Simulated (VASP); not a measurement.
# Lu (P6_3/mmc) in VASP: a series of runs

Lu is run at these levels: RPBE; tasks: single point, relaxation of cell and atoms.

Everything below comes from runs of VASP 6.6.1. Logs are shortened: lines on timing, memory, paths and dates and some standing lists are left out, and cuts for length are marked.

### Step 1. The cell of the first run

The structure is hexagonal, space group P6_3/mmc (No. 194). Conventional cell: a = 3.623 Å, b = 3.623 Å, c = 11.611 Å, α = 90.00°, β = 90.00°, γ = 120.00°. Lu (site symmetry -3m) has 12 Lu at 3.58 to 3.62 Å within 4.7 Å. Within 4.7 Å of Lu (site symmetry -6m2) lie 12 Lu at 3.58 to 3.62 Å.

### Step 2. Single point, RPBE (33.01 Å³/atom)

Input file INCAR:

```
PREC = Accurate
ENCUT = 600
EDIFF = 1E-6
ISMEAR = -1
SIGMA = 0.1
LREAL = F
LASPH = T
NELM = 120
ALGO = Normal
ISIF = 2
LWAVE = F
LCHARG = T
GGA = RP
LELF = T
LVHAR = T
NBANDS = 58
GGA_COMPAT = F
```

Input file KPOINTS:

```
regular mesh
0
Gamma
  12 12 4
```

Input file POSCAR:

```
Lu
1.0
    3.6234909900      0.0000000000      0.0000000000
   -1.8117454950      3.1380352477      0.0000000000
    0.0000000000      0.0000000000     11.6109557611
Lu
4
Direct
    0.0000000000      0.0000000000      0.0000000000
    0.0000000000      0.0000000000      0.5000000000
    0.3333333333      0.6666666667      0.2500000000
    0.6666666667      0.3333333333      0.7500000000
```

Potentials or basis: VASP PAW PBE potentials, release 64 (Lu).

Run with:

```sh
$ cat potpaw_PBE.64/Lu/POTCAR > POTCAR
$ mpirun -np 1 vasp_std > vasp.out
```

OUTCAR:

```text
PREC = Accurate
   ENCUT = 600
   EDIFF = 1E-6
   ISMEAR = -1
   LREAL = F
   LASPH = T
   NELM = 120
   ISIF = 2
   GGA = RP

 ion  position               nearest neighbor table
   1  0.000  0.000  0.000-   3 3.58   4 3.58   3 3.58   4 3.58   4 3.58   3 3.58
   2  0.000  0.000  0.500-   3 3.58   4 3.58   3 3.58   4 3.58   4 3.58   3 3.58
   3  0.333  0.667  0.250-   1 3.58   2 3.58   1 3.58   2 3.58   1 3.58   2 3.58
   4  0.667  0.333  0.750-   1 3.58   2 3.58   1 3.58   2 3.58   1 3.58   2 3.58

  LATTYP: Found a hexagonal cell.
 ALAT       =     3.6234909900
 C/A-ratio  =     3.2043561839

  Lattice vectors:

 A1 = (   3.6234909900,   0.0000000000,   0.0000000000)
 A2 = (  -1.8117454950,   3.1380352477,   0.0000000000)
 A3 = (   0.0000000000,   0.0000000000,  11.6109557611)

Analysis of symmetry for initial positions (statically):
=====================================================================
 Subroutine PRICEL returns:
 Original cell was already a primitive cell.

 Routine SETGRP: Setting up the symmetry group for a
 hexagonal supercell.

 Subroutine GETGRP returns: Found 24 space group operations
 (whereof 12 operations were pure point group operations)
 out of a pool of 24 trial point group operations.

The static configuration has the point symmetry D_3d.
 The point group associated with its full space group is D_6h.

Analysis of symmetry for dynamics (positions and initial velocities):
=====================================================================
 Subroutine PRICEL returns:
 Original cell was already a primitive cell.

 Routine SETGRP: Setting up the symmetry group for a
 hexagonal supercell.

 Subroutine GETGRP returns: Found 24 space group operations
 (whereof 12 operations were pure point group operations)
 out of a pool of 24 trial point group operations.

The dynamic configuration has the point symmetry D_3d.
 The point group associated with its full space group is D_6h.

 Subroutine INISYM returns: Found 24 space group operations
 (whereof 12 operations are pure point group operations),
 and found     1 'primitive' translations

----------------------------------------------------------------------------------------

                                     Primitive cell

  volume of cell :     132.0240

  direct lattice vectors                    reciprocal lattice vectors
     3.623490990  0.000000000  0.000000000     0.275976952  0.159335368  0.000000000
    -1.811745495  3.138035248  0.000000000     0.000000000  0.318670735  0.000000000
     0.000000000  0.000000000 11.610955761     0.000000000  0.000000000  0.086125554

  length of vectors
     3.623490990  3.623490990 11.610955761     0.318670735  0.318670735  0.086125554

  position of ions in fractional coordinates (direct lattice)
     0.000000000  0.000000000  0.000000000
     0.000000000  0.000000000  0.500000000
     0.333333333  0.666666667  0.250000000
     0.666666667  0.333333333  0.750000000

  ion indices of the primitive-cell ions
   primitive index   ion index
                 1           1
                 2           2
                 3           3
                 4           4

----------------------------------------------------------------------------------------

 KPOINTS: regular mesh

Automatic generation of k-mesh.
 Grid dimensions read from file:
 generate k-points for:   12   12    4

 Generating k-lattice:

  Cartesian coordinates                     Fractional coordinates (reciprocal lattice)
     0.022998079  0.013277947  0.000000000     0.083333333  0.000000000  0.000000000
     0.000000000  0.026555895  0.000000000     0.000000000  0.083333333  0.000000000
     0.000000000  0.000000000  0.021531389     0.000000000  0.000000000  0.250000000

  Length of vectors
     0.026555895  0.026555895  0.021531389

  Shift w.r.t. Gamma in fractional coordinates (k-lattice)
     0.000000000  0.000000000  0.000000000

 Subroutine IBZKPT returns following result:
 ===========================================

 Found     57 irreducible k-points:

 Following reciprocal coordinates:
            Coordinates               Weight
  0.000000  0.000000  0.000000      1.000000
  0.083333 -0.000000  0.000000      6.000000
  0.166667  0.000000  0.000000      6.000000
  0.250000  0.000000  0.000000      6.000000
  0.333333  0.000000  0.000000      6.000000
  0.416667  0.000000  0.000000      6.000000
[... 16 lines left out ...]
  0.250000  0.000000  0.250000     12.000000
  0.333333  0.000000  0.250000     12.000000
 [... further k-points ...]
   k-points           NKPTS =     57   k-points in BZ     NKDIM =     57   number of bands    NBANDS=     58
   number of dos      NEDOS =    301   number of ions     NIONS =      4
   total plane-waves  NPLWV =  86400
   dimension x,y,z NGX =    30 NGY =   30 NGZ =   96
   dimension x,y,z NGXF=    60 NGYF=   60 NGZF=  192
   ions per type =               4
   NGX,Y,Z   is equivalent  to a cutoff of  13.76, 13.76, 13.75 a.u.
   NGXF,Y,Z  is equivalent  to a cutoff of  27.53, 27.53, 27.49 a.u.
 SYSTEM =  unknown system
   PREC   = accura    normal or accurate (medium, high low for compatibility)
   ISTART =      0    job   : 0-new  1-cont  2-samecut
   ICHARG =      2    charge: 1-file 2-atom 10-const
   ISPIN  =      1    spin polarized calculation?
   LNONCOLLINEAR =      F non collinear calculations
   LSORBIT =      F    spin-orbit coupling
   LASPH  =      T    aspherical Exc in radial PAW
   ENCUT  =  600.0 eV  44.10 Ry    6.64 a.u.   7.24  7.24 23.19*2*pi/ulx,y,z
   NELM   =    120;   NELMIN=  2; NELMDL= -5     # of ELM steps
   EDIFF  = 0.1E-05   stopping-criterion for ELM
   LREAL  =      F    real-space projection
[... 7 lines left out ...]
   TEBEG  =    0.0;   TEEND  =   0.0 temperature during run
   PSTRESS=    0.0 pullay stress
   NELECT =     100.0000    total number of electrons
   NUPDOWN=      -1.0000    fix difference up-down
   EMIN   =  10.00;   EMAX   =-10.00  energy-range for DOS
   EFERMI =   0.00;   METHOD = LEGACY
   ISMEAR =    -1;   SIGMA  =   0.10  broadening in eV -4-tet -1-fermi 0-gaus
   EFERMI_NEDOS =   21; number of points for ismear=-14 and -15
   IALGO  =     38    algorithm
   IMIX   =      4    mixing-type and parameters
     AMIX     =   0.40;   BMIX     =  1.00
     AMIX_MAG =   1.60;   BMIX_MAG =  1.00
  volume/ion in A,a.u.               =      33.01       222.74
  Fermi-wavevector in a.u.,A,eV,Ry     =   1.492304  2.820045 30.299765  2.226970
  Thomas-Fermi vector in A             =   2.604849
   LORBIT       =      0    0 simple, 1 ext, 2 COOP (PROOUT), +10 PAW based schemes
   GGA     = RP    functional components
   LHFCALC =     F    Hartree Fock is set to
   AEXX    =    0.0000 exact exchange contribution
   IVDW    =     0    specifies the selected vdW correction
   LEPSILON=     F    determine dielectric tensor
   LRPA    =     F    only Hartree local field effects (RPA)
 non-spin polarized calculation
  energy-cutoff  :      600.00
  volume of cell :      132.02
 maximum number of plane-waves:      4443
 NGX is ok and might be reduce to    30

 number of electron     100.0000057 magnetization

 Free energy of the ion-electron system (eV)
  ---------------------------------------------------
  ext. energy  EPLUGINS =         0.00000000
  ---------------------------------------------------
  free energy    TOTEN  =       -16.70064442 eV

  energy without entropy =      -16.46142544  energy(sigma->0) =      -16.58103493

 E-fermi :   1.8882     XC(G=0):  -9.9472

 val. band max:        1.8873967889   @ k =   0.2500   0.0000   0.5000
 cond. band min:       1.8959765298   @ k =   0.3333   0.0000   0.2500
 fundamental gap:      0.0085797409
 Fermi energy:         1.8882451064

 k-point     1 :       0.0000    0.0000    0.0000
  band No.  band energies     occupation
      1     -54.6854      2.00000
      2     -54.6798      2.00000
      3     -54.6723      2.00000
      4     -54.6666      2.00000
      5     -25.4783      2.00000
      6     -25.3273      2.00000
[... 50 lines left out ...]
     57       4.3012      0.00000
     58       4.3521      0.00000

 k-point     2 :       0.0833   -0.0000    0.0000
  band No.  band energies     occupation
      1     -54.6845      2.00000
      2     -54.6791      2.00000
      3     -54.6716      2.00000
      4     -54.6662      2.00000
      5     -25.4714      2.00000
      6     -25.3296      2.00000
[... 50 lines left out ...]
     57       4.3596      0.00000
     58       4.4617      0.00000

 k-point     3 :       0.1667    0.0000    0.0000
  band No.  band energies     occupation
      1     -54.6821      2.00000
      2     -54.6774      2.00000
      3     -54.6699      2.00000
      4     -54.6651      2.00000
      5     -25.4517      2.00000
      6     -25.3404      2.00000
[... 1216 lines left out ...]
      3     -54.6667      2.00000
      4     -54.6642      2.00000
      5     -25.4198      2.00000
      6     -25.3874      2.00000
[... 50 lines left out ...]
     57       4.3104      0.00000
     58       4.6006      0.00000

 k-point    24 :       0.3333    0.0000    0.2500
  band No.  band energies     occupation
      1     -54.6748      2.00000
      2     -54.6731      2.00000
      3     -54.6646      2.00000
      4     -54.6629      2.00000
      5     -25.4212      2.00000
      6     -25.3970      2.00000
[... 50 lines left out ...]
     57       4.1037      0.00000
     58       4.5974      0.00000

 [... further k-points ...]
[... 5 lines left out ...]
  --------------------------------------------------------------------------------------
  -------------------------------------------------------------------------------------
  Total       -2.3343958     -2.3343958     -2.3110153      0.0000000      0.0000000      0.0000000
  in kB      -28.3290556    -28.3290556    -28.0453221      0.0000000      0.0000000      0.0000000
  external PRESSURE =     -28.2344778 kB  Pullay stress =       0.0000000 kB

 VOLUME and BASIS-vectors are now :
 -----------------------------------------------------------------------------
  energy-cutoff  :      600.00
  volume of cell :      132.02
      direct lattice vectors                 reciprocal lattice vectors
     3.623490990  0.000000000  0.000000000     0.275976952  0.159335368  0.000000000
    -1.811745495  3.138035248  0.000000000     0.000000000  0.318670735  0.000000000
     0.000000000  0.000000000 11.610955761     0.000000000  0.000000000  0.086125554

 POSITION                                       TOTAL-FORCE (eV/Angst)
 -----------------------------------------------------------------------------------
      0.00000      0.00000      0.00000         0.000000      0.000000     -0.000000
      0.00000      0.00000      5.80548         0.000000      0.000000     -0.000000
     -0.00000      2.09202      2.90274        -0.000000      0.000000     -0.000000
      1.81175      1.04601      8.70822         0.000000     -0.000000      0.000000
 -----------------------------------------------------------------------------------
    total drift:                               -0.000000      0.000000      0.000000

  FREE ENERGIE OF THE ION-ELECTRON SYSTEM (eV)
  ---------------------------------------------------
  free  energy   TOTEN  =       -16.7006444214 eV

  energy  without entropy=      -16.4614254418  energy(sigma->0) =      -16.58103493
```

Run time: 15 min. Hardware: 1 thread of Intel Xeon Platinum 8259CL at 2.50GHz (Skylake/Cascade Lake), shared host; peak memory 0.53 GiB.

Results:

```yaml
Free_energy: -16.7006 eV
Pressure: -2.8 GPa
Band_gap_on_the_k_mesh: zero (bands 50 and 51 overlap by 1.41 eV)
```

Caveat: the PAW data sets were made with another functional, which shifts forces and pressure a little; spin-orbit coupling is left out, which moves the levels of the heavy elements.

### Step 3. Single point, RPBE (29.34 Å³/atom)

This run uses another cell than the first one, of 29.34 Å³/atom.

Input file INCAR:

```
PREC     = Accurate       # precision mode
ENCUT    = 600            # plane-wave cutoff, eV
EDIFF    = 1E-6           # SCF threshold, eV
ISMEAR   = -1             # smearing method
SIGMA    = 0.1            # smearing width, eV
LREAL    = F              # projectors in reciprocal space
LASPH    = T              # aspherical terms in the spheres
NELM     = 120            # most SCF steps
ALGO     = Normal         # electronic algorithm
ISIF     = 2              # what is computed and relaxed
LWAVE    = F              # write WAVECAR
LCHARG   = F              # write CHGCAR
GGA      = RP             # functional
NBANDS   = 58             # bands
GGA_COMPAT= F
```

KPOINTS is that of step 2.

Input file POSCAR:

```
Lu
1.0
    3.4839855489      0.0000000000      0.0000000000
   -1.7419927745      3.0172199918      0.0000000000
    0.0000000000      0.0000000000     11.1639306382
Lu
4
Direct
    0.0000000000      0.0000000000      0.0000000000
    0.0000000000      0.0000000000      0.5000000000
    0.3333333333      0.6666666667      0.2500000000
    0.6666666667      0.3333333333      0.7500000000
```

Potentials or basis: VASP PAW PBE potentials, release 64 (Lu).

Run with:

```sh
$ cat potpaw_PBE.64/Lu/POTCAR > POTCAR
$ mpirun -np 1 vasp_std > vasp.out
```

OUTCAR:

```text
PREC = Accurate
   ENCUT = 600
   EDIFF = 1E-6
   ISMEAR = -1
   LREAL = F
   LASPH = T
   NELM = 120
   ISIF = 2
   GGA = RP

 ion  position               nearest neighbor table
   1  0.000  0.000  0.000-   3 3.44   4 3.44   4 3.44   3 3.44   4 3.44   3 3.44
   2  0.000  0.000  0.500-   3 3.44   4 3.44   4 3.44   3 3.44   4 3.44   3 3.44
   3  0.333  0.667  0.250-   1 3.44   2 3.44   1 3.44   2 3.44   1 3.44   2 3.44
   4  0.667  0.333  0.750-   1 3.44   2 3.44   1 3.44   2 3.44   1 3.44   2 3.44

  LATTYP: Found a hexagonal cell.
 ALAT       =     3.4839855489
 C/A-ratio  =     3.2043561839

  Lattice vectors:

 A1 = (   3.4839855489,   0.0000000000,   0.0000000000)
 A2 = (  -1.7419927745,   3.0172199918,   0.0000000000)
 A3 = (   0.0000000000,   0.0000000000,  11.1639306382)

Analysis of symmetry for initial positions (statically):
=====================================================================
 Subroutine PRICEL returns:
 Original cell was already a primitive cell.

 Routine SETGRP: Setting up the symmetry group for a
 hexagonal supercell.

 Subroutine GETGRP returns: Found 24 space group operations
[... 168 lines left out ...]
  ---------------------------------------------------
  free energy    TOTEN  =       -16.75035240 eV

  energy without entropy =      -16.54016219  energy(sigma->0) =      -16.64525729

 E-fermi :   2.3359     XC(G=0): -10.4826

 val. band max:        2.3350821745   @ k =   0.5000   0.0000   0.5000
 cond. band min:       2.3369005656   @ k =   0.3333   0.0000   0.0000
 fundamental gap:      0.0018183911
 Fermi energy:         2.3359219125

 k-point     1 :       0.0000    0.0000    0.0000
  band No.  band energies     occupation
      1     -53.9354      2.00000
      2     -53.9241      2.00000
      3     -53.9146      2.00000
      4     -53.9033      2.00000
      5     -24.8449      2.00000
      6     -24.6136      2.00000
[... 1453 lines left out ...]
     57       4.6862      0.00000
     58       5.2631      0.00000

 [... further k-points ...]
[... 5 lines left out ...]
  --------------------------------------------------------------------------------------
  -------------------------------------------------------------------------------------
  Total        1.3707556      1.3707556      1.4069830     -0.0000000      0.0000000     -0.0000000
  in kB       18.7141524     18.7141524     19.2087441     -0.0000000      0.0000000     -0.0000000
  external PRESSURE =      18.8790163 kB  Pullay stress =       0.0000000 kB

 VOLUME and BASIS-vectors are now :
 -----------------------------------------------------------------------------
  energy-cutoff  :      600.00
  volume of cell :      117.35
      direct lattice vectors                 reciprocal lattice vectors
     3.483985549  0.000000000  0.000000000     0.287027597  0.165715460  0.000000000
    -1.741992774  3.017219992  0.000000000     0.000000000  0.331430921  0.000000000
     0.000000000  0.000000000 11.163930638     0.000000000  0.000000000  0.089574186

 POSITION                                       TOTAL-FORCE (eV/Angst)
 -----------------------------------------------------------------------------------
      0.00000      0.00000      0.00000        -0.000000      0.000000      0.000000
      0.00000      0.00000      5.58197        -0.000000      0.000000      0.000000
     -0.00000      2.01148      2.79098         0.000000     -0.000000     -0.000000
      1.74199      1.00574      8.37295         0.000000      0.000000      0.000000
 -----------------------------------------------------------------------------------
    total drift:                                0.000000     -0.000000      0.000000

  FREE ENERGIE OF THE ION-ELECTRON SYSTEM (eV)
  ---------------------------------------------------
  free  energy   TOTEN  =       -16.7503523978 eV

  energy  without entropy=      -16.5401621891  energy(sigma->0) =      -16.64525729
```

OSZICAR:

```text
N       E                     dE             d eps       ncg     rms          rms(c)
DAV:   1     0.125198188989E+04    0.12520E+04   -0.33220E+04  8974   0.623E+03
DAV:   2     0.186410182816E+03   -0.10656E+04   -0.10105E+04  9176   0.124E+03
DAV:   3     0.101498195636E+02   -0.17626E+03   -0.17274E+03  7060   0.296E+02
DAV:   4    -0.151701566006E+02   -0.25320E+02   -0.24875E+02  9504   0.833E+01
DAV:   5    -0.169642187056E+02   -0.17941E+01   -0.17829E+01 10720   0.186E+01    0.768E+00
DAV:   6    -0.168034063509E+02    0.16081E+00   -0.17345E+00  9632   0.932E+00    0.319E+00
DAV:   7    -0.167552277286E+02    0.48179E-01   -0.23719E-01 10776   0.856E+00    0.771E-01
DAV:   8    -0.167494402843E+02    0.57874E-02   -0.38112E-02 11984   0.370E+00    0.232E-01
DAV:   9    -0.167499107546E+02   -0.47047E-03   -0.48613E-03 10830   0.152E+00    0.133E-01
DAV:  10    -0.167502141198E+02   -0.30337E-03   -0.21271E-03  9154   0.127E+00    0.531E-02
DAV:  11    -0.167502848529E+02   -0.70733E-04   -0.79291E-04  9324   0.147E+00    0.271E-02
DAV:  12    -0.167503244878E+02   -0.39635E-04   -0.31066E-04  9576   0.580E-01    0.160E-02
DAV:  13    -0.167503531502E+02   -0.28662E-04   -0.30097E-04  7586   0.127E-01    0.927E-03
DAV:  14    -0.167503523978E+02    0.75243E-06   -0.93757E-06  6842   0.285E-02
   1 F= -.16750352E+02 E0= -.16645257E+02  d E =-.210190E+00
```

Wall time 14 min (1 thread of AMD EPYC 9755, shared host); peak memory 0.45 GiB.

What came out:

```yaml
Free_energy: -16.7504 eV
Pressure: 1.9 GPa
Band_gap_on_the_k_mesh: zero (bands 50 and 51 overlap by 1.56 eV)
```

Caveat: the PAW data sets were made with another functional, which shifts forces and pressure a little; spin-orbit coupling is left out, which moves the levels of the heavy elements.

(Part 1 of 2 ends here.)

The gap in the log of VASP goes by the Fermi energy; the results here count the filled bands.